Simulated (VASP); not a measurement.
Here is a VASP 6.6.1 calculation.

Contents of INCAR:

```
SYSTEM = As
ALGO = Normal ; DIPOL = 0.5 0.5 0.649
EDIFF = 1E-6 ; ENCUT = 400
GGA_COMPAT = .False. ; IDIPOL = 3
ISIF = 2 ; ISMEAR = 0
LASPH = .True. ; LCHARG = .True.
LDIPOL = .True. ; LELF = .True.
LREAL = .False. ; LVACPOTAV = .True.
LVHAR = .True. ; LWAVE = .False.
NBANDS = 22 ; NELM = 120
NELMDL = -8 ; PREC = Accurate
SIGMA = 0.04
```

File KPOINTS:

```
k-points
0
Gamma
  12 12 1
  0 0 0
```

Contents of POSCAR:

```
As
1.0
    3.5128968289      0.0000000000      0.0000000000
   -1.7564484144      3.0422578947      0.0000000000
    0.0000000000      0.0000000000     23.6230301337
As
2
Direct
    0.3333333333      0.6666666667      0.6185647108
    0.6666666667      0.3333333333      0.6794335182
```

Potentials or basis: VASP PAW LDA potentials, release 64 (As_d).

Command:

```bash
$ cat potpaw_LDA.64/As_d/POTCAR > POTCAR
$ mpirun -np 1 vasp_std > vasp.out
```

(1) Predict the largest force.

(2) Predict the band gap on the k mesh.

## Answers

(1) 0.686 eV/Å.

(2) 1.17 eV (least direct gap 2.01 eV).

The LDA single point behind this (2 atoms in its input) took 86 s (wall time) on one MPI rank of AMD EPYC 7R13 (Zen 3). The host was shared with other jobs.
